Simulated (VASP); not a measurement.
Here is a VASP 6.6.1 calculation.

POSCAR

```
GaN
1.0
    3.3712737215      0.0000000000      0.0000000000
   -1.6856368608      2.9196086859      0.0000000000
    0.0000000000      0.0000000000      5.0401628547
Ga N
2 2
Direct
    0.3333333333      0.6666666667     -0.0070312451
    0.6666666667      0.3333333333      0.4929687549
    0.3333333333      0.6666666667      0.3820312451
    0.6666666667      0.3333333333      0.8820312451
```

Contents of INCAR.step1:

```
SYSTEM = GaN
  PREC = Accurate
  ENCUT = 520
  ISMEAR = 0
  SIGMA = 0.01
  LREAL = .FALSE.
  LASPH = .TRUE.
  NELM = 80
  NBANDS = 26
  GGA = PE
  ALGO = Normal
  EDIFF = 1E-4
  LWAVE = .TRUE.
  LCHARG = .FALSE.
```

INCAR.step2

```
SYSTEM = GaN
  PREC = Accurate
  ENCUT = 520
  EDIFF = 1E-6
  ISMEAR = 0
  SIGMA = 0.01
  LREAL = .FALSE.
  LASPH = .TRUE.
  NELM = 80
  ALGO = Normal
  ISIF = 2
  LWAVE = .FALSE.
  LCHARG = .FALSE.
  METAGGA = R2SCAN
  LMIXTAU = .TRUE.
  NBANDS = 26
  ISTART = 1
```

The input KPOINTS:

```
regular mesh
0
G
  12 12 6
  0 0 0
```

Potentials or basis: VASP PAW PBE potentials, release 64 (Ga_d, N).

Command:

```sh
$ cat potpaw_PBE.64/Ga_d/POTCAR potpaw_PBE.64/N/POTCAR > POTCAR
$ cp INCAR.step1 INCAR
$ mpirun -np 1 vasp_std > vasp.out
$ cp INCAR.step2 INCAR
$ mpirun -np 1 vasp_std > vasp.out
```

Q: Estimate the pressure.

A: -13.1 GPa.

Q: Predict the band gap on the k mesh.

A: 1.55 eV.

Stress tensor (GPa, compression positive):
```
-20.13   0.00   0.00
  0.00 -20.13   0.00
  0.00   0.00   0.92
```

Caveat: the cell differs from its parent crystal (epitaxial xy strain +5.9%); the stress differs along the axes, from -20 to 1 GPa; the PAW data sets were made with another functional, which shifts forces and pressure a little.

Run time: the r2SCAN single point behind this (4 atoms in its input) took 13 min of wall time on one MPI rank of Intel Xeon 8259CL. The host was shared with other jobs, which can slow a run.
